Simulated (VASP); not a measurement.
# MgO in VASP: a series of runs, part 2 of 2

VASP 6.6.1. Earlier steps stand in the parts before.

## (5) Single point, PBE+D3(BJ)

This run uses another cell than the first one.

The input, INCAR:

```
PREC = Accurate
ENCUT = 520
EDIFF = 1E-6
ISMEAR = 0
SIGMA = 0.02
LREAL = F
LASPH = T
NELM = 120
ALGO = Normal
ISIF = 2
LWAVE = F
LCHARG = F
LDIPOL = T
IDIPOL = 3
DIPOL = 0.5 0.5 0.500
GGA = PE
IVDW = 12
NBANDS = 11
GGA_COMPAT = F
NELMDL = -8
```

The input, KPOINTS:

```
Automatic mesh
0
Gamma
  9 9 1
```

The input, POSCAR:

```
MgO
1.0
    3.4260000000      0.0000000000      0.0000000000
   -1.7130000000      2.9670030334      0.0000000000
    0.0000000000      0.0000000000     28.0000000000
Mg O
1 1
Direct
    0.3333333333      0.6666666667      0.5025535714
    0.6666666667      0.3333333333      0.4974464286
```

Launch:

```bash
cat potpaw_PBE.64/Mg/POTCAR potpaw_PBE.64/O/POTCAR > POTCAR
mpirun -np 1 vasp_std > vasp.out
```

Run time: 72 s. Hardware: 1 thread of Intel Xeon 8481C, shared host; peak memory 0.42 GiB.

Results (log left out):

* Free energy: -10.9785 eV
* Largest force: 0.765 eV/Å
* Band gap on the k mesh: 2.89 eV (least direct gap 3.27 eV)
* Dispersion energy per atom: -0.074 eV

Forces on the atoms (eV/Å):
```
Mg   0.000  0.000 -0.765
O    0.000  0.000  0.765
```

Levels at points of the mesh, in eV from the valence-band top:
```
           k point  band 1  band 2  band 3  band 4  band 5  band 6  band 7  band 8
(0.00, 0.00, 0.00)  -15.21   -0.87   -0.38   -0.38    2.89    4.74    5.11    5.67
```

## (6) Single point, PBE+D3(BJ)

This run uses another cell than the first one.

The input, INCAR:

```
SYSTEM = MgO
PREC = Accurate
ENCUT = 520
EDIFF = 1E-6
ISMEAR = 0
SIGMA = 0.02
LREAL = .False.
LASPH = .True.
NELM = 120
ALGO = Normal
ISIF = 2
LWAVE = .False.
LCHARG = .False.
LDIPOL = .True.
IDIPOL = 3
DIPOL = 0.5 0.5 0.500
GGA = PE
IVDW = 12
NBANDS = 11
GGA_COMPAT = .False.
NELMDL = -8
```

The input, KPOINTS:

```
Automatic mesh
0
Gamma
  9 9 1
  0 0 0
```

The input, POSCAR:

```
MgO
1.0
    3.1720000000      0.0000000000      0.0000000000
   -1.5860000000      2.7470325808      0.0000000000
    0.0000000000      0.0000000000     28.0000000000
Mg O
1 1
Direct
    0.3333333333      0.6666666667      0.5101964286
    0.6666666667      0.3333333333      0.4898035714
```

Potentials or basis: VASP PAW PBE potentials, release 64 (Mg, O).

Launch:

```bash
cat potpaw_PBE.64/Mg/POTCAR potpaw_PBE.64/O/POTCAR > POTCAR
mpirun -np 1 vasp_std > vasp.out
```

OUTCAR:

```text
SYSTEM = MgO
   PREC = Accurate
   ENCUT = 520
   EDIFF = 1E-6
   ISMEAR = 0
   LREAL = .False.
   LASPH = .True.
   NELM = 120
   ISIF = 2
   GGA = PE
   IVDW = 12
   NELMDL = -8
 IVDW          = 12

 ion  position               nearest neighbor table
   1  0.333  0.667  0.510-   2 1.92   2 1.92   2 1.92
   2  0.667  0.333  0.490-   1 1.92   1 1.92   1 1.92

  LATTYP: Found a hexagonal cell.
 ALAT       =     3.1720000000
 C/A-ratio  =     8.8272383354

  Lattice vectors:

 A1 = (   3.1720000000,   0.0000000000,   0.0000000000)
 A2 = (  -1.5860000000,   2.7470325808,   0.0000000000)
 A3 = (   0.0000000000,   0.0000000000,  28.0000000000)

Analysis of symmetry for initial positions (statically):
=====================================================================
 Subroutine PRICEL returns:
 Original cell was already a primitive cell.

 Routine SETGRP: Setting up the symmetry group for a
 hexagonal supercell.

 Subroutine GETGRP returns: Found  6 space group operations
 (whereof  6 operations were pure point group operations)
 out of a pool of 24 trial point group operations.

The static configuration has the point symmetry C_3v.

Analysis of symmetry for dynamics (positions and initial velocities):
=====================================================================
 Subroutine PRICEL returns:
 Original cell was already a primitive cell.

 Routine SETGRP: Setting up the symmetry group for a
 hexagonal supercell.

 Subroutine GETGRP returns: Found  6 space group operations
 (whereof  6 operations were pure point group operations)
 out of a pool of 24 trial point group operations.

The dynamic configuration has the point symmetry C_3v.

 Subroutine INISYM returns: Found  6 space group operations
 (whereof  6 operations are pure point group operations),
 and found     1 'primitive' translations

----------------------------------------------------------------------------------------

                                     Primitive cell

  volume of cell :     243.9804

  direct lattice vectors                    reciprocal lattice vectors
     3.172000000  0.000000000  0.000000000     0.315258512  0.182014587  0.000000000
    -1.586000000  2.747032581  0.000000000     0.000000000  0.364029174  0.000000000
     0.000000000  0.000000000 28.000000000     0.000000000  0.000000000  0.035714286

  length of vectors
     3.172000000  3.172000000 28.000000000     0.364029174  0.364029174  0.035714286

  position of ions in fractional coordinates (direct lattice)
     0.333333333  0.666666667  0.510196429
     0.666666667  0.333333333  0.489803571

  ion indices of the primitive-cell ions
   primitive index   ion index
                 1           1
                 2           2

----------------------------------------------------------------------------------------

 KPOINTS: Automatic mesh

Automatic generation of k-mesh.
 Grid dimensions read from file:
 generate k-points for:    9    9    1

 Generating k-lattice:

[... 31 lines left out ...]
   number of dos      NEDOS =    301   number of ions     NIONS =      2
   total plane-waves  NPLWV = 120960
   dimension x,y,z NGX =    24 NGY =   24 NGZ =  210
   dimension x,y,z NGXF=    48 NGYF=   48 NGZF=  420
   ions per type =               1   1
   NGX,Y,Z   is equivalent  to a cutoff of  12.58, 12.58, 12.47 a.u.
   NGXF,Y,Z  is equivalent  to a cutoff of  25.16, 25.16, 24.94 a.u.
 SYSTEM =  MgO
   PREC   = accura    normal or accurate (medium, high low for compatibility)
   ISTART =      0    job   : 0-new  1-cont  2-samecut
   ICHARG =      2    charge: 1-file 2-atom 10-const
   ISPIN  =      1    spin polarized calculation?
   LNONCOLLINEAR =      F non collinear calculations
   LSORBIT =      F    spin-orbit coupling
   LASPH  =      T    aspherical Exc in radial PAW
   ENCUT  =  520.0 eV  38.22 Ry    6.18 a.u.   5.90  5.90 52.06*2*pi/ulx,y,z
   NELM   =    120;   NELMIN=  2; NELMDL= -8     # of ELM steps
   EDIFF  = 0.1E-05   stopping-criterion for ELM
   LREAL  =      F    real-space projection
   EDIFFG = 0.1E-04   stopping-criterion for IOM
   NSW    =      0    number of steps for IOM
   IBRION =     -1    ionic relax: 0-MD 1-quasi-New 2-CG
   NFREE  =      0    steps in history (QN), initial steepest desc. (CG)
   ISIF   =      2    stress and relaxation
   ISYM   =      2    0-nonsym 1-usesym 2-fastsym
   POTIM  = 0.5000    time-step for ionic-motion
   TEBEG  =    0.0;   TEEND  =   0.0 temperature during run
   PSTRESS=    0.0 pullay stress
   NELECT =       8.0000    total number of electrons
   NUPDOWN=      -1.0000    fix difference up-down
   EMIN   =  10.00;   EMAX   =-10.00  energy-range for DOS
   EFERMI =   0.00;   METHOD = LEGACY
   ISMEAR =     0;   SIGMA  =   0.02  broadening in eV -4-tet -1-fermi 0-gaus
   EFERMI_NEDOS =   21; number of points for ismear=-14 and -15
   IALGO  =     38    algorithm
   IMIX   =      4    mixing-type and parameters
     AMIX     =   0.40;   BMIX     =  1.00
     AMIX_MAG =   1.60;   BMIX_MAG =  1.00
  volume/ion in A,a.u.               =     121.99       823.23
  Fermi-wavevector in a.u.,A,eV,Ry     =   0.523986  0.990190  3.735636  0.274562
  Thomas-Fermi vector in A             =   1.543525
   LORBIT       =      0    0 simple, 1 ext, 2 COOP (PROOUT), +10 PAW based schemes
   GGA     = PE    functional components
   LHFCALC =     F    Hartree Fock is set to
   AEXX    =    0.0000 exact exchange contribution
   IVDW    =    12    specifies the selected vdW correction
   LEPSILON=     F    determine dielectric tensor
   LRPA    =     F    only Hartree local field effects (RPA)
 non-spin polarized calculation
 Gauss-broadening in eV      SIGMA  =   0.02
  energy-cutoff  :      520.00
  volume of cell :      243.98
 maximum number of plane-waves:      6604
 NGX is ok and might be reduce to    24
   NGX = 11   NGY = 11   NGZ =105

 number of electron       7.9999998 magnetization

 dipolmoment           0.000000      0.000000     -0.227858 electrons x Angstroem

 Free energy of the ion-electron system (eV)
  ---------------------------------------------------
  ext. energy  EPLUGINS =         0.00000000
  ---------------------------------------------------
  free energy    TOTEN  =       -10.16914499 eV

  energy without entropy =      -10.16914499  energy(sigma->0) =      -10.16914499

 E-fermi :  -5.0219     XC(G=0):  -1.4692

 val. band max:       -5.1256763981   @ k =   0.0000   0.0000   0.0000
 cond. band min:      -3.5994073410   @ k =   0.0000   0.0000   0.0000
 fundamental gap:      1.5262690572
 Fermi energy:        -5.0219411946

 k-point     1 :       0.0000    0.0000    0.0000
  band No.  band energies     occupation
      1     -20.6139      2.00000
      2      -6.8789      2.00000
      3      -5.1257      2.00000
      4      -5.1257      2.00000
      5      -3.5994      0.00000
      6      -1.6482      0.00000
      7      -1.0916      0.00000
      8      -0.0826      0.00000
      9       1.1743      0.00000
     10       2.2509      0.00000
     11       2.9233      0.00000
[... 141 lines left out ...]
 k-point    12 :       0.3333    0.3333    0.0000
  band No.  band energies     occupation
      1     -20.0735      2.00000
      2      -6.7606      2.00000
      3      -6.5517      2.00000
      4      -5.3495      2.00000
      5       1.2004      0.00000
      6       1.2628      0.00000
      7       2.6490      0.00000
      8       4.7631      0.00000
      9       4.8937      0.00000
     10       5.0071      0.00000
     11       5.3763      0.00000

------------------------ aborting loop because EDIFF is reached ----------------------------------------

 vacuum level on the upper side and lower side of the slab       (xc-potential included)        -2.364         2.311

 Edisp (eV)   -0.17224

 E8    (eV) :    -0.0715

  FORCE on cell =-STRESS in cart. coord.  units (eV):
  Direction    XX          YY          ZZ          XY          YZ          ZX
  --------------------------------------------------------------------------------------
  -------------------------------------------------------------------------------------
  Total       1.23256     1.23256    -1.41858    -0.00000    -0.00000     0.00000
  in kB       8.09404     8.09404    -9.31555    -0.00000    -0.00000     0.00000
  external pressure =        2.29 kB  Pullay stress =        0.00 kB

 VOLUME and BASIS-vectors are now :
 -----------------------------------------------------------------------------
  energy-cutoff  :      520.00
  volume of cell :      243.98
      direct lattice vectors                 reciprocal lattice vectors
     3.172000000  0.000000000  0.000000000     0.315258512  0.182014587  0.000000000
    -1.586000000  2.747032581  0.000000000     0.000000000  0.364029174  0.000000000
     0.000000000  0.000000000 28.000000000     0.000000000  0.000000000  0.035714286

 POSITION                                       TOTAL-FORCE (eV/Angst)
 -----------------------------------------------------------------------------------
     -0.00000      1.83136     14.28550         0.000000      0.000000     -2.479855
      1.58600      0.91568     13.71450        -0.000000      0.000000      2.479855
 -----------------------------------------------------------------------------------
    total drift:                               -0.000000      0.000000     -0.000557

  FREE ENERGIE OF THE ION-ELECTRON SYSTEM (eV)
  ---------------------------------------------------
  free  energy   TOTEN  =       -10.3413875033 eV

  energy  without entropy=      -10.3413875033  energy(sigma->0) =      -10.34138750

 vacuum level on the upper side and lower side of the slab        -1.767         3.005
```

OSZICAR:

```text
N       E                     dE             d eps       ncg     rms          rms(c)
DAV:   1     0.612964484664E+02    0.61296E+02   -0.25848E+03   288   0.459E+02
DAV:   2    -0.454518498775E+01   -0.65842E+02   -0.57728E+02   404   0.104E+02
DAV:   3    -0.137951099870E+02   -0.92499E+01   -0.92420E+01   335   0.519E+01
[... 19 lines left out ...]
DAV:  23    -0.101691318874E+02   -0.21040E-04   -0.21714E-06   294   0.591E-03    0.787E-04
DAV:  24    -0.101691398391E+02   -0.79517E-05   -0.45370E-07   303   0.194E-03    0.655E-04
DAV:  25    -0.101691429990E+02   -0.31599E-05   -0.17428E-07   300   0.174E-03    0.226E-04
DAV:  26    -0.101691446709E+02   -0.16719E-05   -0.36080E-08   306   0.867E-04    0.214E-04
DAV:  27    -0.101691449859E+02   -0.31504E-06   -0.94939E-09   317   0.467E-04
   1 F= -.10341388E+02 E0= -.10341388E+02  d E =-.577170E-15
```

Wall time 81 s (1 thread of Intel Xeon 8481C, shared host); peak memory 0.35 GiB.

Results:

- Free energy: -10.3414 eV
- Largest force: 2.480 eV/Å
- Band gap on the k mesh: 1.53 eV
- Dispersion energy per atom: -0.086 eV

Forces in eV/Å, atoms in the order of the input:
```
Mg   0.000  0.000 -2.480
O    0.000  0.000  2.480
```

Levels at points of the mesh, in eV from the valence-band top:
```csv
k point,band 2,band 3,band 4,band 5,band 6,band 7
"(0.00, 0.00, 0.00)",-1.75,0.00,0.00,1.53,3.48,4.03
```

## (7) The runs side by side

```csv
cell,gap on the mesh (eV),largest force (eV/Å)
"a = 3.384, b = 3.384, c = 28.000 Å, angles 90.0, 90.0, 120.0°, 2 atoms, atomic positions A",1.73,2.84
"a = 3.130, b = 3.130, c = 28.000 Å, angles 90.0, 90.0, 120.0°, 2 atoms, atomic positions B",none,4.28
"a = 3.341, b = 3.341, c = 28.000 Å, angles 90.0, 90.0, 120.0°, 2 atoms, atomic positions C",1.16,3.44
"a = 3.426, b = 3.426, c = 28.000 Å, angles 90.0, 90.0, 120.0°, 2 atoms, atomic positions D",2.89,0.76
"a = 3.172, b = 3.172, c = 28.000 Å, angles 90.0, 90.0, 120.0°, 2 atoms, atomic positions A",1.53,2.48
```

Alike in all rows: task single point; level PBE+D3(BJ); potentials or basis VASP PAW PBE potentials, release 64 (Mg, O); no spin polarisation; k mesh 9 × 9 × 1; cutoff (eV) 520; smearing gaussian 0.02 eV.

Total energies depend on the potentials used, so only differences within one code and one set of settings carry meaning.

The gap in the log of VASP goes by the Fermi energy; the results here count the filled bands.